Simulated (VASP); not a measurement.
# PtS2 (m.a) in VASP: single point with PBE+D3(BJ)

Aim: the single point of PtS2 (m.a) with PBE+D3(BJ).

Program: VASP 6.6.1. These are calculated values, not measurements. Logs are shortened: lines on timing, memory, paths and dates and some standing lists are left out, and cuts for length are marked.

## 1. The cell of the first run

The cell holds a slab with vacuum, 3 atoms: a = 3.556 Å, b = 3.556 Å, c = 22.060 Å, α = 90.00°, β = 90.00°, γ = 120.00°.

## 2. Single point, PBE+D3(BJ)

INCAR

```
SYSTEM = PtS2
  PREC = Accurate
  ENCUT = 400
  EDIFF = 1E-6
  ISMEAR = 0
  SIGMA = 0.04
  LREAL = .FALSE.
  LASPH = .TRUE.
  NELM = 120
  ALGO = Normal
  ISIF = 2
  LWAVE = .FALSE.
  LCHARG = .TRUE.
  LDIPOL = .TRUE.
  IDIPOL = 3
  DIPOL = 0.5 0.5 0.401
  GGA = PE
  IVDW = 12
  LELF = .TRUE.
  LVHAR = .TRUE.
  LVACPOTAV = .TRUE.
  NBANDS = 18
  GGA_COMPAT = .FALSE.
  NELMDL = -8
```

KPOINTS

```
regular mesh
0
G
  12 12 1
  0 0 0
```

POSCAR

```
PtS2
1.0
    3.5561755675      0.0000000000      0.0000000000
   -1.7780877838      3.0797383818      0.0000000000
    0.0000000000      0.0000000000     22.0600000000
S Pt
2 1
Direct
    0.3333333333      0.6666666667      0.3445592573
    0.6666666667      0.3333333333      0.4564241671
    0.0000000000      0.0000000000      0.4006666058
```

Potentials or basis: VASP PAW PBE potentials, release 64 (S, Pt).

Run with:

```console
> cat potpaw_PBE.64/S/POTCAR potpaw_PBE.64/Pt/POTCAR > POTCAR
> mpirun -np 1 vasp_std > vasp.out
```

OUTCAR:

```text
SYSTEM = PtS2
   PREC = Accurate
   ENCUT = 400
   EDIFF = 1E-6
   ISMEAR = 0
   LREAL = .FALSE.
   LASPH = .TRUE.
   NELM = 120
   ISIF = 2
   GGA = PE
   IVDW = 12
   NELMDL = -8
 IVDW          = 12

 ion  position               nearest neighbor table
   1  0.333  0.667  0.345-   3 2.40   3 2.40   3 2.40
   2  0.667  0.333  0.456-   3 2.39   3 2.39   3 2.39
   3  0.000  0.000  0.401-   2 2.39   2 2.39   2 2.39   1 2.40   1 2.40   1 2.40

  LATTYP: Found a hexagonal cell.
 ALAT       =     3.5561755675
 C/A-ratio  =     6.2032932799

  Lattice vectors:

 A1 = (   3.5561755675,   0.0000000000,   0.0000000000)
 A2 = (  -1.7780877838,   3.0797383818,   0.0000000000)
 A3 = (   0.0000000000,   0.0000000000,  22.0600000000)

Analysis of symmetry for initial positions (statically):
=====================================================================
 Subroutine PRICEL returns:
 Original cell was already a primitive cell.

 Routine SETGRP: Setting up the symmetry group for a
 hexagonal supercell.

 Subroutine GETGRP returns: Found  6 space group operations
 (whereof  6 operations were pure point group operations)
 out of a pool of 24 trial point group operations.

The static configuration has the point symmetry C_3v.

Analysis of symmetry for dynamics (positions and initial velocities):
=====================================================================
 Subroutine PRICEL returns:
 Original cell was already a primitive cell.

 Routine SETGRP: Setting up the symmetry group for a
 hexagonal supercell.

 Subroutine GETGRP returns: Found  6 space group operations
 (whereof  6 operations were pure point group operations)
 out of a pool of 24 trial point group operations.

The dynamic configuration has the point symmetry C_3v.

 Subroutine INISYM returns: Found  6 space group operations
 (whereof  6 operations are pure point group operations),
 and found     1 'primitive' translations

----------------------------------------------------------------------------------------

                                     Primitive cell

  volume of cell :     241.6031

  direct lattice vectors                    reciprocal lattice vectors
     3.556175567  0.000000000  0.000000000     0.281200965  0.162351453  0.000000000
    -1.778087784  3.079738382  0.000000000     0.000000000  0.324702905  0.000000000
     0.000000000  0.000000000 22.060000000     0.000000000  0.000000000  0.045330916

  length of vectors
     3.556175567  3.556175568 22.060000000     0.324702905  0.324702905  0.045330916

  position of ions in fractional coordinates (direct lattice)
     0.333333333  0.666666667  0.344559257
     0.666666667  0.333333333  0.456424167
     0.000000000  0.000000000  0.400666606

  ion indices of the primitive-cell ions
   primitive index   ion index
                 1           1
                 2           2
                 3           3

----------------------------------------------------------------------------------------

 KPOINTS: regular mesh

Automatic generation of k-mesh.
 Grid dimensions read from file:
 generate k-points for:   12   12    1

 Generating k-lattice:

  Cartesian coordinates                     Fractional coordinates (reciprocal lattice)
     0.023433414  0.013529288  0.000000000     0.083333333  0.000000000  0.000000000
     0.000000000  0.027058575  0.000000000     0.000000000  0.083333333  0.000000000
     0.000000000  0.000000000  0.045330916     0.000000000  0.000000000  1.000000000

  Length of vectors
     0.027058575  0.027058575  0.045330916

  Shift w.r.t. Gamma in fractional coordinates (k-lattice)
     0.000000000  0.000000000  0.000000000

 Subroutine IBZKPT returns following result:
 ===========================================

 Found     19 irreducible k-points:

 Following reciprocal coordinates:
            Coordinates               Weight
  0.000000  0.000000  0.000000      1.000000
  0.083333 -0.000000  0.000000      6.000000
  0.166667 -0.000000  0.000000      6.000000
  0.250000  0.000000  0.000000      6.000000
  0.333333 -0.000000  0.000000      6.000000
  0.416667  0.000000  0.000000      6.000000
[... 11 lines left out ...]
  0.333333  0.250000  0.000000     12.000000
  0.333333  0.333333  0.000000      2.000000
   k-points           NKPTS =     19   k-points in BZ     NKDIM =     19   number of bands    NBANDS=     18
   number of dos      NEDOS =    301   number of ions     NIONS =      3
   total plane-waves  NPLWV =  82944
   dimension x,y,z NGX =    24 NGY =   24 NGZ =  144
   dimension x,y,z NGXF=    48 NGYF=   48 NGZF=  288
   ions per type =               2   1
   NGX,Y,Z   is equivalent  to a cutoff of  11.22, 11.22, 10.85 a.u.
   NGXF,Y,Z  is equivalent  to a cutoff of  22.44, 22.44, 21.70 a.u.
 SYSTEM =  PtS2
   PREC   = accura    normal or accurate (medium, high low for compatibility)
   ISTART =      0    job   : 0-new  1-cont  2-samecut
   ICHARG =      2    charge: 1-file 2-atom 10-const
   ISPIN  =      1    spin polarized calculation?
   LNONCOLLINEAR =      F non collinear calculations
   LSORBIT =      F    spin-orbit coupling
   LASPH  =      T    aspherical Exc in radial PAW
   ENCUT  =  400.0 eV  29.40 Ry    5.42 a.u.   5.80  5.80 35.97*2*pi/ulx,y,z
   NELM   =    120;   NELMIN=  2; NELMDL= -8     # of ELM steps
   EDIFF  = 0.1E-05   stopping-criterion for ELM
   LREAL  =      F    real-space projection
   EDIFFG = 0.1E-04   stopping-criterion for IOM
   NSW    =      0    number of steps for IOM
   IBRION =     -1    ionic relax: 0-MD 1-quasi-New 2-CG
   NFREE  =      0    steps in history (QN), initial steepest desc. (CG)
   ISIF   =      2    stress and relaxation
   ISYM   =      2    0-nonsym 1-usesym 2-fastsym
   POTIM  = 0.5000    time-step for ionic-motion
   TEBEG  =    0.0;   TEEND  =   0.0 temperature during run
   PSTRESS=    0.0 pullay stress
   NELECT =      22.0000    total number of electrons
   NUPDOWN=      -1.0000    fix difference up-down
   EMIN   =  10.00;   EMAX   =-10.00  energy-range for DOS
   EFERMI =   0.00;   METHOD = LEGACY
   ISMEAR =     0;   SIGMA  =   0.04  broadening in eV -4-tet -1-fermi 0-gaus
   EFERMI_NEDOS =   21; number of points for ismear=-14 and -15
   IALGO  =     38    algorithm
   IMIX   =      4    mixing-type and parameters
     AMIX     =   0.40;   BMIX     =  1.00
     AMIX_MAG =   1.60;   BMIX_MAG =  1.00
  volume/ion in A,a.u.               =      80.53       543.47
  Fermi-wavevector in a.u.,A,eV,Ry     =   0.736515  1.391811  7.380538  0.542454
  Thomas-Fermi vector in A             =   1.829973
   LORBIT       =      0    0 simple, 1 ext, 2 COOP (PROOUT), +10 PAW based schemes
   GGA     = PE    functional components
   LHFCALC =     F    Hartree Fock is set to
   AEXX    =    0.0000 exact exchange contribution
   IVDW    =    12    specifies the selected vdW correction
   LEPSILON=     F    determine dielectric tensor
   LRPA    =     F    only Hartree local field effects (RPA)
 non-spin polarized calculation
 Gauss-broadening in eV      SIGMA  =   0.04
  energy-cutoff  :      400.00
  volume of cell :      241.60
 maximum number of plane-waves:      4413
 NGX is ok and might be reduce to    24
   NGX = 11   NGY = 11   NGZ = 71

 dipolmoment           0.000000      0.000000      0.000054 electrons x Angstroem

 number of electron      21.9999993 magnetization

 dipolmoment           0.000000      0.000000     -0.000023 electrons x Angstroem

 Free energy of the ion-electron system (eV)
  ---------------------------------------------------
  ext. energy  EPLUGINS =         0.00000000
  ---------------------------------------------------
  free energy    TOTEN  =       -15.45639096 eV

  energy without entropy =      -15.45639096  energy(sigma->0) =      -15.45639096

 E-fermi :  -3.3804     XC(G=0):  -2.9922

 val. band max:       -3.5750631769   @ k =   0.1667   0.1667   0.0000
 cond. band min:      -1.7709902314   @ k =   0.2500   0.0000   0.0000
 fundamental gap:      1.8040729454
 Fermi energy:        -3.3804494835

 k-point     1 :       0.0000    0.0000    0.0000
  band No.  band energies     occupation
      1     -17.5793      2.00000
      2     -15.3671      2.00000
      3      -9.1058      2.00000
      4      -9.1058      2.00000
      5      -8.7839      2.00000
      6      -6.4303      2.00000
[... 10 lines left out ...]
     17       2.7433      0.00000
     18       3.6788      0.00000

 k-point     2 :       0.0833   -0.0000    0.0000
  band No.  band energies     occupation
      1     -17.4929      2.00000
      2     -15.3868      2.00000
      3      -9.0974      2.00000
      4      -9.0514      2.00000
      5      -8.7047      2.00000
      6      -6.5631      2.00000
[... 10 lines left out ...]
     17       3.0455      0.00000
     18       3.8289      0.00000

 k-point     3 :       0.1667   -0.0000    0.0000
  band No.  band energies     occupation
      1     -17.2442      2.00000
      2     -15.4408      2.00000
      3      -9.0555      2.00000
      4      -8.9058      2.00000
      5      -8.4806      2.00000
      6      -7.0021      2.00000
[... 10 lines left out ...]
     17       3.3943      0.00000
     18       4.0147      0.00000

 k-point     4 :       0.2500    0.0000    0.0000
  band No.  band energies     occupation
      1     -16.8689      2.00000
      2     -15.5144      2.00000
      3      -8.9811      2.00000
      4      -8.7259      2.00000
      5      -8.2222      2.00000
      6      -7.5932      2.00000
[... 270 lines left out ...]
      4      -8.6583      2.00000
      5      -8.1244      2.00000
      6      -7.3000      2.00000
[... 10 lines left out ...]
     17       5.7399      0.00000
     18       5.9361      0.00000

 k-point    18 :       0.3333    0.2500    0.0000
  band No.  band energies     occupation
      1     -15.7509      2.00000
      2     -15.6608      2.00000
      3      -9.2445      2.00000
      4      -8.6895      2.00000
      5      -8.2257      2.00000
      6      -7.1076      2.00000
[... 10 lines left out ...]
     17       5.8109      0.00000
     18       6.2526      0.00000

 k-point    19 :       0.3333    0.3333    0.0000
  band No.  band energies     occupation
      1     -15.6821      2.00000
      2     -15.6615      2.00000
      3      -8.9193      2.00000
      4      -8.7110      2.00000
      5      -8.7002      2.00000
      6      -7.0161      2.00000
[... 10 lines left out ...]
     17       5.8650      0.00000
     18       5.9379      0.00000

------------------------ aborting loop because EDIFF is reached ----------------------------------------

 Edisp (eV)   -0.82203

 E8    (eV) :    -0.3539

  FORCE on cell =-STRESS in cart. coord.  units (eV):
  Direction    XX          YY          ZZ          XY          YZ          ZX
  --------------------------------------------------------------------------------------
  -------------------------------------------------------------------------------------
  Total      -0.47938    -0.47938    -0.10371     0.00000     0.00000    -0.00000
  in kB      -3.17900    -3.17900    -0.68776     0.00000     0.00000    -0.00000
  external pressure =       -2.35 kB  Pullay stress =        0.00 kB

 VOLUME and BASIS-vectors are now :
 -----------------------------------------------------------------------------
  energy-cutoff  :      400.00
  volume of cell :      241.60
      direct lattice vectors                 reciprocal lattice vectors
     3.556175567  0.000000000  0.000000000     0.281200965  0.162351453  0.000000000
    -1.778087784  3.079738382  0.000000000     0.000000000  0.324702905  0.000000000
     0.000000000  0.000000000 22.060000000     0.000000000  0.000000000  0.045330916

 POSITION                                       TOTAL-FORCE (eV/Angst)
 -----------------------------------------------------------------------------------
     -0.00000      2.05316      7.60098         0.000000     -0.000000      0.077047
      1.77809      1.02658     10.06872        -0.000000      0.000000     -0.007570
      0.00000      0.00000      8.83871         0.000000     -0.000000     -0.069477
 -----------------------------------------------------------------------------------
    total drift:                               -0.000000      0.000000     -0.000310

  FREE ENERGIE OF THE ION-ELECTRON SYSTEM (eV)
  ---------------------------------------------------
  free  energy   TOTEN  =       -16.2784241482 eV

  energy  without entropy=      -16.2784241482  energy(sigma->0) =      -16.27842415

 vacuum level on the upper side and lower side of the slab         2.769         2.769
```

It took 51 s on 1 thread of Intel Xeon 6975P-C (Granite Rapids), shared host; peak memory 0.28 GiB.

Results:

- Free energy: -16.2784 eV
- Largest force: 0.077 eV/Å
- Band gap on the k mesh: 1.80 eV, indirect (least direct gap 1.95 eV)
- Dispersion energy per atom: -0.274 eV

Forces in eV/Å, atoms in the order of the input:
```
S    0.000  0.000  0.077
S    0.000  0.000 -0.008
Pt   0.000  0.000 -0.069
```

Levels at points of the mesh, in eV from the valence-band top:
```
           k point  band 8  band 9  band 10  band 11  band 12  band 13  band 14  band 15
(0.00, 0.00, 0.00)   -0.80   -0.67    -0.25    -0.25     3.23     3.23     5.43     5.83
(0.50, 0.00, 0.00)   -2.11   -1.98    -1.68    -1.40     2.86     3.01     5.55     6.79
```

Caveat: spin-orbit coupling is left out, which moves the levels of the heavy elements.
